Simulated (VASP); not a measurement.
# MnHg (Pm-3m) in VASP: further runs, part 2 of 2

VASP 6.6.1. The steps go on from the part before.

## 4. Single point, PBE, collinear spin, antiferromagnetic start

INCAR reads:

```
SYSTEM = MnHg
ALGO = Normal
EDIFF = 1E-6
ENCUT = 520
GGA = PE
ISIF = 2
ISMEAR = -1
ISPIN = 2
LASPH = .True.
LCHARG = .True.
LELF = .True.
LMAXMIX = 4
LORBIT = 11
LREAL = .False.
LVHAR = .True.
LWAVE = .False.
MAGMOM = 4 -4 0 0
NBANDS = 37
NELM = 150
PREC = Accurate
SIGMA = 0.1
```

KPOINTS reads:

```
k-points
0
Gamma
  9 9 9
  0 0 0
```

POSCAR reads:

```
MnHg
1.0
    3.3150000000      3.3150000000      0.0000000000
    3.3150000000      0.0000000000      3.3150000000
    3.3150000000      0.0000000000     -3.3150000000
Mn Hg
2 2
Direct
    0.5000000000      0.2500000000      0.7500000000
    0.5000000000      0.7500000000      0.2500000000
    0.0000000000      0.0000000000      0.0000000000
    0.0000000000      0.5000000000      0.5000000000
```

Potentials or basis: VASP PAW PBE potentials, release 64 (Mn_pv, Hg).

The run is started by

```console
$ cat potpaw_PBE.64/Mn_pv/POTCAR potpaw_PBE.64/Hg/POTCAR > POTCAR
$ mpirun -np 1 vasp_std > vasp.out
```

OUTCAR:

```text
SYSTEM = MnHg
   EDIFF = 1E-6
   ENCUT = 520
   GGA = PE
   ISIF = 2
   ISMEAR = -1
   ISPIN = 2
   LASPH = .True.
   LORBIT = 11
   LREAL = .False.
   NELM = 150
   PREC = Accurate

 ion  position               nearest neighbor table
   1  0.500  0.250  0.750-   3 2.87   4 2.87   3 2.87   4 2.87   3 2.87   4 2.87   3 2.87   4 2.87

   2  0.500  0.750  0.250-   3 2.87   4 2.87   3 2.87   4 2.87   4 2.87   3 2.87   4 2.87   3 2.87

   3  0.000  0.000  0.000-   1 2.87   2 2.87   1 2.87   2 2.87   2 2.87   1 2.87   2 2.87   1 2.87
                             4 3.31   4 3.31   4 3.31   4 3.31   4 3.31   4 3.31
   4  0.000  0.500  0.500-   1 2.87   2 2.87   1 2.87   2 2.87   1 2.87   2 2.87   1 2.87   2 2.87
                             3 3.31   3 3.31   3 3.31   3 3.31   3 3.31   3 3.31

  LATTYP: Found a face centered cubic cell.
 ALAT       =     6.6300000000

  Lattice vectors:

 A1 = (   3.3150000000,   3.3150000000,   0.0000000000)
 A2 = (   3.3150000000,   0.0000000000,  -3.3150000000)
 A3 = (   0.0000000000,   3.3150000000,  -3.3150000000)

Analysis of symmetry for initial positions (statically):
=====================================================================
 Subroutine PRICEL returns following result:

  LATTYP: Found a simple cubic cell.
 ALAT       =     3.3150000000
[... 12 lines left out ...]
 Subroutine GETGRP returns: Found 48 space group operations
 (whereof 48 operations were pure point group operations)
 out of a pool of 48 trial point group operations.

The static configuration has the point symmetry O_h .

Analysis of symmetry for dynamics (positions and initial velocities):
=====================================================================
 Subroutine PRICEL returns following result:

  LATTYP: Found a simple cubic cell.
 ALAT       =     3.3150000000
[... 12 lines left out ...]
 Subroutine GETGRP returns: Found 48 space group operations
 (whereof 48 operations were pure point group operations)
 out of a pool of 48 trial point group operations.

The dynamic configuration has the point symmetry O_h .

Analysis of structural, dynamic, and magnetic symmetry:
=====================================================================
[... 168 lines left out ...]

 E-fermi :   5.5280     XC(G=0): -11.6807

 val. band max:        5.5222964492   @ k =   0.1111   0.4444   0.0000
 cond. band min:       5.5603029249   @ k =   0.0000   0.2222   0.0000
 fundamental gap:      0.0380064757
 Fermi energy:         5.5279948548

 spin component 1

 k-point     1 :       0.0000    0.0000    0.0000
  band No.  band energies     occupation
      1     -44.7171      1.00000
      2     -44.7171      1.00000
      3     -44.7171      1.00000
      4     -40.7262      1.00000
      5     -40.7262      1.00000
      6     -40.7262      1.00000
[... 949 lines left out ...]
     36      14.7062      0.00000
     37      15.3234      0.00000

 [... further k-points ...]

 spin component 2

 k-point     1 :       0.0000    0.0000    0.0000
  band No.  band energies     occupation
      1     -44.7171      1.00000
      2     -44.7171      1.00000
      3     -44.7171      1.00000
      4     -40.7262      1.00000
      5     -40.7262      1.00000
      6     -40.7262      1.00000
[... 949 lines left out ...]
     36      14.7062      0.00000
     37      15.3234      0.00000

 [... further k-points ...]
[... 5 lines left out ...]
  --------------------------------------------------------------------------------------
  -------------------------------------------------------------------------------------
  Total       -0.1536381     -0.1536381     -0.1536381      0.0000000     -0.0000000      0.0000000
  in kB       -3.3785396     -3.3785396     -3.3785396      0.0000000     -0.0000000      0.0000000
  external PRESSURE =      -3.3785396 kB  Pullay stress =       0.0000000 kB

 VOLUME and BASIS-vectors are now :
 -----------------------------------------------------------------------------
  energy-cutoff  :      520.00
  volume of cell :       72.86
      direct lattice vectors                 reciprocal lattice vectors
     3.315000000  3.315000000  0.000000000     0.000000000  0.301659125  0.000000000
     3.315000000  0.000000000  3.315000000     0.150829563 -0.150829563  0.150829563
     3.315000000  0.000000000 -3.315000000     0.150829563 -0.150829563 -0.150829563

 POSITION                                       TOTAL-FORCE (eV/Angst)
 -----------------------------------------------------------------------------------
      4.97250      1.65750     -1.65750         0.000000     -0.000000     -0.000000
      4.97250      1.65750      1.65750         0.000000     -0.000000     -0.000000
      0.00000      0.00000      0.00000        -0.000000      0.000000      0.000000
      3.31500      0.00000      0.00000        -0.000000      0.000000      0.000000
 -----------------------------------------------------------------------------------
    total drift:                                0.000000      0.000000     -0.000000

  FREE ENERGIE OF THE ION-ELECTRON SYSTEM (eV)
  ---------------------------------------------------
  free  energy   TOTEN  =       -17.2157892239 eV

  energy  without entropy=      -17.1360443998  energy(sigma->0) =      -17.17591681

 total charge

# of ion       s       p       d       tot
------------------------------------------
    1        0.244   6.180   4.972  11.397
    2        0.244   6.180   4.972  11.397
    3        0.833   0.503   9.252  10.589
    4        0.833   0.503   9.252  10.589
--------------------------------------------------
tot          2.155  13.367  28.449  43.971

 magnetization (x)

# of ion       s       p       d       tot
------------------------------------------
    1        0.056   0.050   3.715   3.820
    2       -0.056  -0.050  -3.715  -3.820
    3        0.000   0.000   0.000   0.000
    4        0.000   0.000   0.000   0.000
--------------------------------------------------
tot          0.000  -0.000   0.000  -0.000
```

It took 69 s on 1 thread of Intel Xeon 6975P-C (Granite Rapids), shared host; peak memory 0.33 GiB.

What came out:

| Property | Result |
| --- | --- |
| Free energy | -17.2158 eV |
| Pressure | -0.3 GPa |
| Band gap on the k mesh | zero (filled and empty bands overlap) |
| Net moment | 0.00 μB per cell |
| Site moments | Mn +3.82, -3.82; Hg +0.00 μB |
| Valence electrons inside the program's atomic spheres | Mn 11.40; Hg 10.59 |

Caveat: the antiferromagnetic order is the one typed at the start, and another may lie lower; spin-orbit coupling is left out, which moves the levels of the heavy elements.

## 5. Single point, PBE, collinear spin, antiferromagnetic start

INCAR reads:

```
PREC = Accurate ; ENCUT = 520
EDIFF = 1E-7 ; ISMEAR = -1
SIGMA = 0.1 ; LREAL = False
LASPH = True ; NELM = 150
ALGO = Normal ; ISIF = 2
LWAVE = False ; LCHARG = False
ISPIN = 2 ; MAGMOM = 4 -4 0 0
LORBIT = 11 ; LMAXMIX = 4
GGA = PE ; NBANDS = 37
```

KPOINTS reads:

```
Automatic mesh
0
Gamma
  9 9 9
```

POSCAR is that of step 4.

Potentials or basis: VASP PAW PBE potentials, release 64 (Mn_pv, Hg).

The run is started by

```console
$ cat potpaw_PBE.64/Mn_pv/POTCAR potpaw_PBE.64/Hg/POTCAR > POTCAR
$ mpirun -np 1 vasp_std > vasp.out
```

OUTCAR:

```text
PREC = Accurate
   ENCUT = 520
   EDIFF = 1E-7
   ISMEAR = -1
   LREAL = False
   LASPH = True
   NELM = 150
   ISIF = 2
   ISPIN = 2
   LORBIT = 11
   GGA = PE

 ion  position               nearest neighbor table
   1  0.500  0.250  0.750-   3 2.87   4 2.87   3 2.87   4 2.87   3 2.87   4 2.87   3 2.87   4 2.87

   2  0.500  0.750  0.250-   3 2.87   4 2.87   3 2.87   4 2.87   4 2.87   3 2.87   4 2.87   3 2.87

   3  0.000  0.000  0.000-   1 2.87   2 2.87   1 2.87   2 2.87   2 2.87   1 2.87   2 2.87   1 2.87
                             4 3.31   4 3.31   4 3.31   4 3.31   4 3.31   4 3.31
   4  0.000  0.500  0.500-   1 2.87   2 2.87   1 2.87   2 2.87   1 2.87   2 2.87   1 2.87   2 2.87
                             3 3.31   3 3.31   3 3.31   3 3.31   3 3.31   3 3.31

  LATTYP: Found a face centered cubic cell.
 ALAT       =     6.6300000000

  Lattice vectors:

 A1 = (   3.3150000000,   3.3150000000,   0.0000000000)
 A2 = (   3.3150000000,   0.0000000000,  -3.3150000000)
 A3 = (   0.0000000000,   3.3150000000,  -3.3150000000)

Analysis of symmetry for initial positions (statically):
=====================================================================
 Subroutine PRICEL returns following result:

  LATTYP: Found a simple cubic cell.
 ALAT       =     3.3150000000
[... 12 lines left out ...]
 Subroutine GETGRP returns: Found 48 space group operations
 (whereof 48 operations were pure point group operations)
 out of a pool of 48 trial point group operations.

The static configuration has the point symmetry O_h .

Analysis of symmetry for dynamics (positions and initial velocities):
=====================================================================
 Subroutine PRICEL returns following result:

  LATTYP: Found a simple cubic cell.
 ALAT       =     3.3150000000
[... 12 lines left out ...]
 Subroutine GETGRP returns: Found 48 space group operations
 (whereof 48 operations were pure point group operations)
 out of a pool of 48 trial point group operations.

The dynamic configuration has the point symmetry O_h .

Analysis of structural, dynamic, and magnetic symmetry:
=====================================================================
 Subroutine PRICEL returns following result:

  LATTYP: Found a simple cubic cell.
 ALAT       =     3.3150000000
[... 12 lines left out ...]
 Subroutine GETGRP returns: Found 48 space group operations
 (whereof 48 operations were pure point group operations)
 out of a pool of 48 trial point group operations.

The overall configuration has the point symmetry O_h .

 Subroutine INISYM returns: Found 48 space group operations
 (whereof 48 operations are pure point group operations),
 and found     2 'primitive' translations

----------------------------------------------------------------------------------------

                                     Primitive cell

  volume of cell :      36.4293

  direct lattice vectors                    reciprocal lattice vectors
     0.000000000  3.315000000  0.000000000     0.000000000  0.301659125  0.000000000
     0.000000000  0.000000000  3.315000000     0.000000000  0.000000000  0.301659125
     3.315000000  0.000000000  0.000000000     0.301659125  0.000000000  0.000000000

  length of vectors
     3.315000000  3.315000000  3.315000000     0.301659125  0.301659125  0.301659125

  position of ions in fractional coordinates (direct lattice)
     0.500000000  0.500000000  0.500000000
     0.000000000  0.000000000  0.000000000

  ion indices of the primitive-cell ions
   primitive index   ion index
                 1           1
[... 71 lines left out ...]
   ENCUT  =  520.0 eV  38.22 Ry    6.18 a.u.   8.72  8.72  8.72*2*pi/ulx,y,z
   NELM   =    150;   NELMIN=  2; NELMDL= -5     # of ELM steps
   EDIFF  = 0.1E-06   stopping-criterion for ELM
   LREAL  =      F    real-space projection
   EDIFFG = 0.1E-05   stopping-criterion for IOM
   NSW    =      0    number of steps for IOM
   IBRION =     -1    ionic relax: 0-MD 1-quasi-New 2-CG
   NFREE  =      0    steps in history (QN), initial steepest desc. (CG)
   ISIF   =      2    stress and relaxation
   ISYM   =      2    0-nonsym 1-usesym 2-fastsym
   POTIM  = 0.5000    time-step for ionic-motion
   TEBEG  =    0.0;   TEEND  =   0.0 temperature during run
   PSTRESS=    0.0 pullay stress
   NELECT =      50.0000    total number of electrons
   NUPDOWN=      -1.0000    fix difference up-down
   EMIN   =  10.00;   EMAX   =-10.00  energy-range for DOS
   EFERMI =   0.00;   METHOD = LEGACY
   ISMEAR =    -1;   SIGMA  =   0.10  broadening in eV -4-tet -1-fermi 0-gaus
   EFERMI_NEDOS =   21; number of points for ismear=-14 and -15
   IALGO  =     38    algorithm
   IMIX   =      4    mixing-type and parameters
     AMIX     =   0.40;   BMIX     =  1.00
     AMIX_MAG =   1.60;   BMIX_MAG =  1.00
  volume/ion in A,a.u.               =      18.21       122.92
  Fermi-wavevector in a.u.,A,eV,Ry     =   1.444014  2.728790 28.370534  2.085175
  Thomas-Fermi vector in A             =   2.562356
   LORBIT       =     11    0 simple, 1 ext, 2 COOP (PROOUT), +10 PAW based schemes
   GGA     = PE    functional components
   LHFCALC =     F    Hartree Fock is set to
   AEXX    =    0.0000 exact exchange contribution
   IVDW    =     0    specifies the selected vdW correction
   LEPSILON=     F    determine dielectric tensor
   LRPA    =     F    only Hartree local field effects (RPA)
 spin polarized calculation
  energy-cutoff  :      520.00
  volume of cell :       72.86
 maximum number of plane-waves:      1980
   NGX = 17   NGY = 17   NGZ = 17

 number of electron      49.9999995 magnetization      -0.0000000

 number of electron      49.9999995 magnetization       0.0000000

 Free energy of the ion-electron system (eV)
  ---------------------------------------------------
  ext. energy  EPLUGINS =         0.00000000
  ---------------------------------------------------
  free energy    TOTEN  =       -17.21578923 eV

  energy without entropy =      -17.13605519  energy(sigma->0) =      -17.17592221

 E-fermi :   5.5281     XC(G=0): -11.6807

 val. band max:        5.5224503054   @ k =   0.1111   0.4444   0.0000
 cond. band min:       5.5603911356   @ k =   0.0000   0.2222   0.0000
 fundamental gap:      0.0379408301
 Fermi energy:         5.5280635083

 spin component 1

 k-point     1 :       0.0000    0.0000    0.0000
  band No.  band energies     occupation
      1     -44.7179      1.00000
      2     -44.7179      1.00000
      3     -44.7179      1.00000
      4     -40.7260      1.00000
      5     -40.7260      1.00000
      6     -40.7259      1.00000
[... 949 lines left out ...]
     36      14.7062      0.00000
     37      15.3234      0.00000

 [... further k-points ...]

 spin component 2

 k-point     1 :       0.0000    0.0000    0.0000
  band No.  band energies     occupation
      1     -44.7179      1.00000
      2     -44.7179      1.00000
      3     -44.7179      1.00000
      4     -40.7260      1.00000
      5     -40.7260      1.00000
      6     -40.7259      1.00000
[... 949 lines left out ...]
     36      14.7062      0.00000
     37      15.3234      0.00000

 [... further k-points ...]
[... 5 lines left out ...]
  --------------------------------------------------------------------------------------
  -------------------------------------------------------------------------------------
  Total       -0.1354962     -0.1354962     -0.1354962     -0.0000000      0.0000000      0.0000000
  in kB       -2.9795947     -2.9795947     -2.9795947     -0.0000000      0.0000000      0.0000000
  external PRESSURE =      -2.9795947 kB  Pullay stress =       0.0000000 kB

 VOLUME and BASIS-vectors are now :
 -----------------------------------------------------------------------------
  energy-cutoff  :      520.00
  volume of cell :       72.86
      direct lattice vectors                 reciprocal lattice vectors
     3.315000000  3.315000000  0.000000000     0.000000000  0.301659125  0.000000000
     3.315000000  0.000000000  3.315000000     0.150829563 -0.150829563  0.150829563
     3.315000000  0.000000000 -3.315000000     0.150829563 -0.150829563 -0.150829563

 POSITION                                       TOTAL-FORCE (eV/Angst)
 -----------------------------------------------------------------------------------
      4.97250      1.65750     -1.65750         0.000000     -0.000000      0.000000
      4.97250      1.65750      1.65750        -0.000000     -0.000000     -0.000000
      0.00000      0.00000      0.00000         0.000000      0.000000      0.000000
      3.31500      0.00000      0.00000         0.000000      0.000000      0.000000
 -----------------------------------------------------------------------------------
    total drift:                                0.000000      0.000000     -0.000000

  FREE ENERGIE OF THE ION-ELECTRON SYSTEM (eV)
  ---------------------------------------------------
  free  energy   TOTEN  =       -17.2157892275 eV

  energy  without entropy=      -17.1360551854  energy(sigma->0) =      -17.17592221

 total charge

# of ion       s       p       d       tot
------------------------------------------
    1        0.244   6.180   4.972  11.397
    2        0.244   6.180   4.972  11.397
    3        0.833   0.503   9.252  10.589
    4        0.833   0.503   9.252  10.589
--------------------------------------------------
tot          2.155  13.367  28.449  43.971

 magnetization (x)

# of ion       s       p       d       tot
------------------------------------------
    1        0.056   0.050   3.715   3.821
    2       -0.056  -0.050  -3.715  -3.821
    3        0.000   0.000   0.000   0.000
    4        0.000   0.000   0.000   0.000
--------------------------------------------------
tot          0.000   0.000  -0.000  -0.000
```

OSZICAR:

```text
N       E                     dE             d eps       ncg     rms          rms(c)
DAV:   1     0.555417488023E+03    0.55542E+03   -0.27382E+04  5220   0.156E+03
DAV:   2     0.817912453774E+01   -0.54724E+03   -0.51900E+03  5210   0.452E+02
DAV:   3    -0.180758456507E+02   -0.26255E+02   -0.25707E+02  5715   0.115E+02
DAV:   4    -0.183906730392E+02   -0.31483E+00   -0.31418E+00  5561   0.120E+01
DAV:   5    -0.183951862044E+02   -0.45132E-02   -0.45131E-02  5607   0.135E+00    0.138E+01
DAV:   6    -0.177264234876E+02    0.66876E+00   -0.91444E+00  5527   0.281E+01    0.115E+01
DAV:   7    -0.172349406428E+02    0.49148E+00   -0.35584E+00  5540   0.184E+01    0.676E+00
DAV:   8    -0.172233643944E+02    0.11576E-01   -0.16871E-01  5373   0.288E+00    0.372E+00
DAV:   9    -0.172156442217E+02    0.77202E-02   -0.26458E-02  5635   0.153E+00    0.123E+00
DAV:  10    -0.172154946586E+02    0.14956E-03   -0.82464E-03  5607   0.717E-01    0.105E-01
DAV:  11    -0.172157564150E+02   -0.26176E-03   -0.72417E-04  5635   0.202E-01    0.465E-02
DAV:  12    -0.172157825972E+02   -0.26182E-04   -0.76614E-05  5388   0.742E-02    0.274E-02
DAV:  13    -0.172157893782E+02   -0.67810E-05   -0.14889E-05  5555   0.307E-02    0.154E-02
DAV:  14    -0.172157892265E+02    0.15172E-06   -0.60711E-07  4954   0.813E-03    0.682E-03
DAV:  15    -0.172157892275E+02   -0.10523E-08   -0.83318E-07  5227   0.648E-03
   1 F= -.17215789E+02 E0= -.17175922E+02  d E =-.797340E-01  mag=    -0.0000
```

Run time: 72 s. Hardware: 1 thread of Intel Xeon 6975P-C (Granite Rapids), shared host; peak memory 0.33 GiB.

Results:

| Quantity | Value |
| --- | --- |
| Free energy | -17.2158 eV |
| Pressure | -0.3 GPa |
| Band gap on the k mesh | zero (filled and empty bands overlap) |
| Net moment | 0.00 μB per cell |
| Site moments | Mn +3.82, -3.82; Hg +0.00 μB |
| Valence electrons inside the program's atomic spheres | Mn 11.40; Hg 10.59 |

Caveat: the antiferromagnetic order is the one typed at the start, and another may lie lower; spin-orbit coupling is left out, which moves the levels of the heavy elements.

## 6. The runs side by side

```tsv
spin	gap on the mesh (eV)	pressure (GPa)	moment (μB)
off	none	-13.8	-
collinear, ferromagnetic start	none	0.7	7.75
collinear, antiferromagnetic start	none	-0.3	0.00
```

Alike in all rows: task single point; level PBE; potentials or basis VASP PAW PBE potentials, release 64 (Mn_pv, Hg); cell as given; k mesh 9 × 9 × 9; cutoff (eV) 520; smearing fermi-dirac 0.1 eV.

Caveats: spin-orbit coupling is left out, which moves the levels of the heavy elements; the cell stands under tension (at least some runs); the antiferromagnetic order is the one typed at the start, and another may lie lower (at least some runs).

Absolute energies hang on the potentials; compare differences alone.

The gap in the log of VASP goes by the Fermi energy; the results here count the filled bands.